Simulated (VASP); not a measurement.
# HfH3 in VASP: further runs, part 2 of 2

VASP 6.6.1.

### Step 4. Single point, PBEsol

Input file INCAR:

```
  PREC = Accurate
  ENCUT = 520
  EDIFF = 1E-6
  ISMEAR = -1
  SIGMA = 0.1
  LREAL = False
  LASPH = True
  NELM = 100
  ALGO = Normal
  ISIF = 2
  LWAVE = False
  LCHARG = True
  GGA = PS
  LELF = True
  LVHAR = True
  NBANDS = 14
```

Input file KPOINTS:

```
Automatic mesh
0
Gamma
  8 8 8
```

Input file POSCAR:

```
HfH3
1.0
    3.0845540000      0.0000000000      0.0000000000
    0.0000000000      3.0845540000      0.0000000000
    0.0000000000      0.0000000000      3.0845540000
Hf H
1 3
Direct
    0.0000000000      0.0000000000      0.0000000000
    0.0000000000      0.5000000000      0.5000000000
    0.5000000000      0.0000000000      0.5000000000
    0.4837902011      0.5000000000      0.0000000000
```

Potentials or basis: VASP PAW PBE potentials, release 64 (Hf_pv, H).

On the command line:

```console
> cat potpaw_PBE.64/Hf_pv/POTCAR potpaw_PBE.64/H/POTCAR > POTCAR
> mpirun -np 1 vasp_std > vasp.out
```

OUTCAR:

```text
PREC = Accurate
   ENCUT = 520
   EDIFF = 1E-6
   ISMEAR = -1
   LREAL = False
   LASPH = True
   NELM = 100
   ISIF = 2
   GGA = PS

 ion  position               nearest neighbor table
   1  0.000  0.000  0.000-   4 2.15   4 2.15   2 2.18   2 2.18   3 2.18   2 2.18   3 2.18   2 2.18
                             3 2.18   3 2.18   4 2.22   4 2.22
   2  0.000  0.500  0.500-   1 2.18   1 2.18   1 2.18   1 2.18
   3  0.500  0.000  0.500-   1 2.18   1 2.18   1 2.18   1 2.18
   4  0.484  0.500  0.000-   1 2.15   1 2.15   1 2.22   1 2.22

  LATTYP: Found a simple cubic cell.
 ALAT       =     3.0845540000

  Lattice vectors:

 A1 = (   3.0845540000,   0.0000000000,   0.0000000000)
 A2 = (   0.0000000000,   3.0845540000,   0.0000000000)
 A3 = (   0.0000000000,   0.0000000000,   3.0845540000)

Analysis of symmetry for initial positions (statically):
=====================================================================
 Subroutine PRICEL returns:
 Original cell was already a primitive cell.

 Routine SETGRP: Setting up the symmetry group for a
 simple cubic supercell.

 Subroutine GETGRP returns: Found  4 space group operations
[... 187 lines left out ...]
     11      11.2007      0.00000
     12      12.8818      0.00000
     13      12.8832      0.00000
     14      12.9066      0.00000
[... 377 lines left out ...]
      1     -26.5476      2.00000
      2     -26.0620      2.00000
      3     -25.9633      2.00000
      4      -3.8905      2.00000
      5      -0.8574      2.00000
      6       2.2047      2.00000
      7       4.7383      1.49549
      8       6.3554      0.00000
      9       8.2033      0.00000
     10       8.9510      0.00000
     11      10.6400      0.00000
     12      12.4549      0.00000
     13      17.2916      0.00000
     14      18.0186      0.00000

 [... further k-points ...]

------------------------ aborting loop because EDIFF is reached ----------------------------------------

  FORCE on cell =-STRESS in cart. coord.  units (eV):
  Direction    XX          YY          ZZ          XY          YZ          ZX
  --------------------------------------------------------------------------------------
  -------------------------------------------------------------------------------------
  Total       -0.8471344     -0.8548470     -0.8739003      0.0000000      0.0000000      0.0000000
  in kB      -46.2472353    -46.6682846    -47.7084551      0.0000000      0.0000000      0.0000000
  external PRESSURE =     -46.8746583 kB  Pullay stress =       0.0000000 kB

 VOLUME and BASIS-vectors are now :
 -----------------------------------------------------------------------------
  energy-cutoff  :      520.00
  volume of cell :       29.35
      direct lattice vectors                 reciprocal lattice vectors
     3.084554000  0.000000000  0.000000000     0.324195978  0.000000000  0.000000000
     0.000000000  3.084554000  0.000000000     0.000000000  0.324195978  0.000000000
     0.000000000  0.000000000  3.084554000     0.000000000  0.000000000  0.324195978

 POSITION                                       TOTAL-FORCE (eV/Angst)
 -----------------------------------------------------------------------------------
      0.00000      0.00000      0.00000        -0.094635      0.000000      0.000000
      0.00000      1.54228      1.54228        -0.039267      0.000000      0.000000
      1.54228      0.00000      1.54228        -0.009653      0.000000      0.000000
      1.49228      1.54228      0.00000         0.143554      0.000000      0.000000
 -----------------------------------------------------------------------------------
    total drift:                               -0.000023     -0.000000      0.000000

  FREE ENERGIE OF THE ION-ELECTRON SYSTEM (eV)
  ---------------------------------------------------
  free  energy   TOTEN  =       -21.6201565866 eV

  energy  without entropy=      -21.5980450833  energy(sigma->0) =      -21.60910083
```

stdout:

```text
POSCAR found type information on POSCAR HfH
 POSCAR found :  2 types and       4 ions
 scaLAPACK will be used
 -----------------------------------------------------------------------------
|                                                                             |
|                                                                             |
|     You enforced a specific xc type in the INCAR file but a different       |
|     I HOPE YOU KNOW WHAT YOU ARE DOING!                                     |
|                                                                             |
 -----------------------------------------------------------------------------

 LDA part: xc-table for (Slater+PW92), standard interpolation
 POSCAR, INCAR and KPOINTS ok, starting setup
 FFT: planning ... GRIDC
 FFT: planning ... GRID_SOFT
 FFT: planning ... GRID
 WAVECAR not read
 entering main loop
```

It took 36 s on 1 thread of Intel Xeon 8259CL, shared host; peak memory 0.18 GiB.

Results:

| Property | Result |
| --- | --- |
| Free energy | -21.6202 eV |
| Pressure | -4.7 GPa |
| Largest force | 0.144 eV/Å |
| Band gap on the k mesh | zero (an odd number of electrons rules out a gap without spin polarisation) |

Forces on the atoms (eV/Å):
```
Hf  -0.095  0.000  0.000
H   -0.039  0.000  0.000
H   -0.010  0.000  0.000
H    0.144  0.000  0.000
```

Stress tensor (GPa, compression positive):
```
-4.62  0.00  0.00
 0.00 -4.67  0.00
 0.00  0.00 -4.77
```

Caveat: the cell stands under tension; the PAW data sets were made with another functional, which shifts forces and pressure a little; spin-orbit coupling is left out, which moves the levels of the heavy elements.

### Step 5. Summary

```tsv
cell	gap on the mesh (eV)	pressure (GPa)	largest force (eV/Å)
as given, atomic positions A	none	-4.8	-
as given, atomic positions B	none	-4.5	0.29
as given, atomic positions C	none	-4.7	0.14
```

Alike in all rows: task single point; level PBEsol; potentials or basis VASP PAW PBE potentials, release 64 (Hf_pv, H); no spin polarisation; k mesh 8 × 8 × 8; cutoff (eV) 520; smearing fermi-dirac 0.1 eV.

Caveats: the cell stands under tension; the PAW data sets were made with another functional, which shifts forces and pressure a little; spin-orbit coupling is left out, which moves the levels of the heavy elements.

Absolute energies hang on the potentials; compare differences alone.
